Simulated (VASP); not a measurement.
# Sr (Fd-3m) in VASP: electric field gradients with r2SCAN

Aim: the electric field gradients of Sr with r2SCAN.

All numbers are computed with VASP 6.6.1; they aren't measurements. Logs are shortened: lines on timing, memory, paths and dates and some standing lists are left out, and cuts for length are marked.

## 1. The cell of the first run

Symmetry: Fd-3m, No. 227, cubic system. Conventional cell: a = 9.618 Å, b = 9.618 Å, c = 9.618 Å, α = 90.00°, β = 90.00°, γ = 90.00°. Within 5.5 Å of Sr (site symmetry -43m) lie 4 Sr at 4.16 Å.

This isn't the form of Sr at room conditions, which is fcc.

## 2. Electric field gradients, r2SCAN

Contents of POSCAR:

```
Sr
1.0
    0.0000000000      4.8091228212      4.8091228212
    4.8091228212      0.0000000000      4.8091228212
    4.8091228212      4.8091228212      0.0000000000
Sr
2
Direct
    0.0000000000      0.0000000000      0.0000000000
    0.2500000000      0.2500000000      0.2500000000
```

Contents of INCAR.step1:

```
ALGO = Normal
EDIFF = 1E-4
ENCUT = 520
GGA = PE
ISMEAR = -1
LASPH = T
LCHARG = F
LREAL = F
LWAVE = T
NBANDS = 17
NELM = 80
PREC = Accurate
SIGMA = 0.08
```

Contents of INCAR.step2:

```
ALGO = Normal
EDIFF = 1E-8
ENCUT = 520
ISIF = 2
ISMEAR = -1
ISTART = 1
LASPH = T
LCHARG = F
LEFG = T
LMIXTAU = T
LREAL = F
LWAVE = F
METAGGA = R2SCAN
NBANDS = 17
NELM = 80
PREC = Accurate
SIGMA = 0.08
```

Contents of KPOINTS:

```
k-points
0
Gamma
  11 11 11
```

Potentials or basis: VASP PAW PBE potentials, release 64 (Sr_sv).

On the command line:

```
> cat potpaw_PBE.64/Sr_sv/POTCAR > POTCAR
> cp INCAR.step1 INCAR
> mpirun -np 1 vasp_std > vasp.out
> cp INCAR.step2 INCAR
> mpirun -np 1 vasp_std > vasp.out
```

OUTCAR:

```text
EDIFF = 1E-8
   ENCUT = 520
   ISIF = 2
   ISMEAR = -1
   ISTART = 1
   LASPH = T
   LREAL = F
   METAGGA = R2SCAN
   NELM = 80
   PREC = Accurate

 ion  position               nearest neighbor table
   1  0.000  0.000  0.000-   2 4.16   2 4.16   2 4.16   2 4.16
   2  0.250  0.250  0.250-   1 4.16   1 4.16   1 4.16   1 4.16

  LATTYP: Found a face centered cubic cell.
 ALAT       =     9.6182456424

  Lattice vectors:

 A1 = (   0.0000000000,   4.8091228212,   4.8091228212)
 A2 = (   4.8091228212,   0.0000000000,   4.8091228212)
 A3 = (   4.8091228212,   4.8091228212,   0.0000000000)

Analysis of symmetry for initial positions (statically):
=====================================================================
 Subroutine PRICEL returns:
 Original cell was already a primitive cell.

 Routine SETGRP: Setting up the symmetry group for a
 face centered cubic supercell.

 Subroutine GETGRP returns: Found 48 space group operations
 (whereof 24 operations were pure point group operations)
 out of a pool of 48 trial point group operations.

The static configuration has the point symmetry T_d .
 The point group associated with its full space group is O_h .

Analysis of symmetry for dynamics (positions and initial velocities):
=====================================================================
 Subroutine PRICEL returns:
 Original cell was already a primitive cell.

 Routine SETGRP: Setting up the symmetry group for a
 face centered cubic supercell.

 Subroutine GETGRP returns: Found 48 space group operations
 (whereof 24 operations were pure point group operations)
 out of a pool of 48 trial point group operations.

The dynamic configuration has the point symmetry T_d .
 The point group associated with its full space group is O_h .

 Subroutine INISYM returns: Found 48 space group operations
 (whereof 24 operations are pure point group operations),
 and found     1 'primitive' translations

----------------------------------------------------------------------------------------

                                     Primitive cell

  volume of cell :     222.4475

  direct lattice vectors                    reciprocal lattice vectors
     0.000000000  4.809122821  4.809122821    -0.103969064  0.103969064  0.103969064
     4.809122821  0.000000000  4.809122821     0.103969064 -0.103969064  0.103969064
     4.809122821  4.809122821  0.000000000     0.103969064  0.103969064 -0.103969064

  length of vectors
     6.801126717  6.801126717  6.801126717     0.180079702  0.180079702  0.180079702

  position of ions in fractional coordinates (direct lattice)
     0.000000000  0.000000000  0.000000000
     0.250000000  0.250000000  0.250000000

  ion indices of the primitive-cell ions
   primitive index   ion index
                 1           1
                 2           2

----------------------------------------------------------------------------------------

 KPOINTS: k-points

Automatic generation of k-mesh.
 Grid dimensions read from file:
 generate k-points for:   11   11   11

 Generating k-lattice:

  Cartesian coordinates                     Fractional coordinates (reciprocal lattice)
    -0.009451733  0.009451733  0.009451733     0.090909091  0.000000000  0.000000000
     0.009451733 -0.009451733  0.009451733     0.000000000  0.090909091  0.000000000
     0.009451733  0.009451733 -0.009451733     0.000000000  0.000000000  0.090909091

  Length of vectors
     0.016370882  0.016370882  0.016370882

  Shift w.r.t. Gamma in fractional coordinates (k-lattice)
     0.000000000  0.000000000  0.000000000

 Subroutine IBZKPT returns following result:
 ===========================================

 Found     56 irreducible k-points:

 Following reciprocal coordinates:
            Coordinates               Weight
  0.000000  0.000000  0.000000      1.000000
  0.090909  0.000000  0.000000      8.000000
  0.181818  0.000000  0.000000      8.000000
  0.272727  0.000000  0.000000      8.000000
  0.363636  0.000000  0.000000      8.000000
  0.454545  0.000000  0.000000      8.000000
[... 16 lines left out ...]
 -0.272727  0.181818  0.000000     24.000000
 -0.181818  0.181818  0.000000     12.000000
 [... further k-points ...]
   k-points           NKPTS =     56   k-points in BZ     NKDIM =     56   number of bands    NBANDS=     17
   number of dos      NEDOS =    301   number of ions     NIONS =      2
   total plane-waves  NPLWV = 157464
   dimension x,y,z NGX =    54 NGY =   54 NGZ =   54
   dimension x,y,z NGXF=   108 NGYF=  108 NGZF=  108
   ions per type =               2
   NGX,Y,Z   is equivalent  to a cutoff of  13.20, 13.20, 13.20 a.u.
   NGXF,Y,Z  is equivalent  to a cutoff of  26.40, 26.40, 26.40 a.u.
 SYSTEM =  unknown system
   PREC   = accura    normal or accurate (medium, high low for compatibility)
   ISTART =      1    job   : 0-new  1-cont  2-samecut
   ICHARG =      0    charge: 1-file 2-atom 10-const
   ISPIN  =      1    spin polarized calculation?
   LNONCOLLINEAR =      F non collinear calculations
   LSORBIT =      F    spin-orbit coupling
   LASPH  =      T    aspherical Exc in radial PAW
   ENCUT  =  520.0 eV  38.22 Ry    6.18 a.u.  12.65 12.65 12.65*2*pi/ulx,y,z
   NELM   =     80;   NELMIN=  2; NELMDL=  0     # of ELM steps
   EDIFF  = 0.1E-07   stopping-criterion for ELM
   LREAL  =      F    real-space projection
   EDIFFG = 0.1E-06   stopping-criterion for IOM
   NSW    =      0    number of steps for IOM
   IBRION =     -1    ionic relax: 0-MD 1-quasi-New 2-CG
   NFREE  =      0    steps in history (QN), initial steepest desc. (CG)
   ISIF   =      2    stress and relaxation
   ISYM   =      2    0-nonsym 1-usesym 2-fastsym
   POTIM  = 0.5000    time-step for ionic-motion
   TEBEG  =    0.0;   TEEND  =   0.0 temperature during run
   PSTRESS=    0.0 pullay stress
   NELECT =      20.0000    total number of electrons
   NUPDOWN=      -1.0000    fix difference up-down
   EMIN   =  10.00;   EMAX   =-10.00  energy-range for DOS
   EFERMI =   0.00;   METHOD = LEGACY
   ISMEAR =    -1;   SIGMA  =   0.08  broadening in eV -4-tet -1-fermi 0-gaus
   EFERMI_NEDOS =   21; number of points for ismear=-14 and -15
   IALGO  =     38    algorithm
   IMIX   =      4    mixing-type and parameters
     AMIX     =   0.40;   BMIX     =  1.00
     AMIX_MAG =   1.60;   BMIX_MAG =  1.00
  volume/ion in A,a.u.               =     111.22       750.58
  Fermi-wavevector in a.u.,A,eV,Ry     =   0.733402  1.385929  7.318288  0.537879
  Thomas-Fermi vector in A             =   1.826102
   LORBIT       =      0    0 simple, 1 ext, 2 COOP (PROOUT), +10 PAW based schemes
   METAGGA = R2SCAN    functional components
   LHFCALC =     F    Hartree Fock is set to
   AEXX    =    0.0000 exact exchange contribution
   IVDW    =     0    specifies the selected vdW correction
   LEPSILON=     F    determine dielectric tensor
   LRPA    =     F    only Hartree local field effects (RPA)
 non-spin polarized calculation
  energy-cutoff  :      520.00
  volume of cell :      222.45
 maximum number of plane-waves:      6014
 NGX is ok and might be reduce to    54
   NGX = 25   NGY = 25   NGZ = 25

 number of electron      20.0000000 magnetization

 Free energy of the ion-electron system (eV)
  ---------------------------------------------------
  ext. energy  EPLUGINS =         0.00000000
  ---------------------------------------------------
  free energy    TOTEN  =       -28.14441224 eV

  energy without entropy =      -28.07760657  energy(sigma->0) =      -28.11100940

 E-fermi :  -0.2769     XC(G=0):  -5.5715

 val. band max:       -0.2844298307   @ k =  -0.3636   0.4545   0.0909
 cond. band min:      -0.2752629868   @ k =  -0.4545   0.3636   0.0000
 fundamental gap:      0.0091668440
 Fermi energy:        -0.2768721583

 k-point     1 :       0.0000    0.0000    0.0000
  band No.  band energies     occupation
      1     -39.4447      2.00000
      2     -39.4309      2.00000
      3     -20.7912      2.00000
      4     -20.7912      2.00000
      5     -20.7912      2.00000
      6     -20.7203      2.00000
[... 9 lines left out ...]
     16       1.2234      0.00000
     17       1.2234      0.00000

 k-point     2 :       0.0909    0.0000    0.0000
  band No.  band energies     occupation
      1     -39.4445      2.00000
      2     -39.4311      2.00000
      3     -20.7917      2.00000
      4     -20.7917      2.00000
      5     -20.7909      2.00000
      6     -20.7207      2.00000
[... 9 lines left out ...]
     16       1.2318      0.00000
     17       1.2318      0.00000
[... 421 lines left out ...]
 k-point    24 :      -0.1818    0.1818    0.0000
  band No.  band energies     occupation
      1     -39.4427      2.00000
      2     -39.4329      2.00000
      3     -20.7988      2.00000
      4     -20.7949      2.00000
      5     -20.7848      2.00000
      6     -20.7271      2.00000
[... 9 lines left out ...]
     16       1.3234      0.00000
     17       1.4746      0.00000

 [... further k-points ...]
[... 5 lines left out ...]
  --------------------------------------------------------------------------------------
  -------------------------------------------------------------------------------------
  Total        0.1010466      0.1010466      0.1010466      0.0000000      0.0000000      0.0000000
  in kB        0.7277875      0.7277875      0.7277875      0.0000000      0.0000000      0.0000000
  external PRESSURE =       0.7277875 kB  Pullay stress =       0.0000000 kB

 VOLUME and BASIS-vectors are now :
 -----------------------------------------------------------------------------
  energy-cutoff  :      520.00
  volume of cell :      222.45
      direct lattice vectors                 reciprocal lattice vectors
     0.000000000  4.809122821  4.809122821    -0.103969064  0.103969064  0.103969064
     4.809122821  0.000000000  4.809122821     0.103969064 -0.103969064  0.103969064
     4.809122821  4.809122821  0.000000000     0.103969064  0.103969064 -0.103969064

 POSITION                                       TOTAL-FORCE (eV/Angst)
 -----------------------------------------------------------------------------------
      0.00000      0.00000      0.00000        -0.000000     -0.000000     -0.000000
      2.40456      2.40456      2.40456         0.000000      0.000000      0.000000
 -----------------------------------------------------------------------------------
    total drift:                                0.000000      0.000000     -0.000000

  FREE ENERGIE OF THE ION-ELECTRON SYSTEM (eV)
  ---------------------------------------------------
  free  energy   TOTEN  =       -28.1444122374 eV

  energy  without entropy=      -28.0776065674  energy(sigma->0) =      -28.11100940

 Electric field gradients (V/A^2)
---------------------------------------------------------------------
 ion       V_xx      V_yy      V_zz      V_xy      V_xz      V_yz
---------------------------------------------------------------------
   1      -0.000     0.000     0.000     0.000     0.000     0.000
   2       0.000     0.000     0.000     0.000     0.000     0.000
---------------------------------------------------------------------

 Electric field gradients after diagonalization (V/A^2)
 (convention: |V_zz| > |V_xx| > |V_yy|)
----------------------------------------------------------------------
 ion       V_xx      V_yy      V_zz     asymmetry (V_yy - V_xx)/ V_zz
----------------------------------------------------------------------
   1      -0.000    -0.000     0.000       0.000
   2      -0.000    -0.000     0.000       0.000
----------------------------------------------------------------------

           NMR quadrupolar parameters

 Cq : quadrupolar parameter    Cq=e*Q*V_zz/h
 eta: asymmetry parameters     (V_yy - V_xx)/ V_zz
 Q  : nuclear electric quadrupole moment in mb (millibarn)
----------------------------------------------------------------------
 ion       Cq(MHz)       eta       Q (mb)
----------------------------------------------------------------------
   1       0.000       0.000       1.000
   2       0.000       0.000       1.000
----------------------------------------------------------------------
```

Run time: 29 min. Hardware: 1 thread of Intel Xeon Platinum 8488C (Sapphire Rapids), shared host; peak memory 0.51 GiB.

Results:

| Item | Value |
| --- | --- |
| Free energy | -28.1444 eV |
| Pressure | 0.1 GPa |
| Band gap on the k mesh | zero (bands 10 and 11 overlap by 0.83 eV) |
| Largest electric field gradient by atom | under 0.05 V/Å² on every atom |

Caveat: the PAW data sets were made with another functional, which shifts forces and pressure a little.
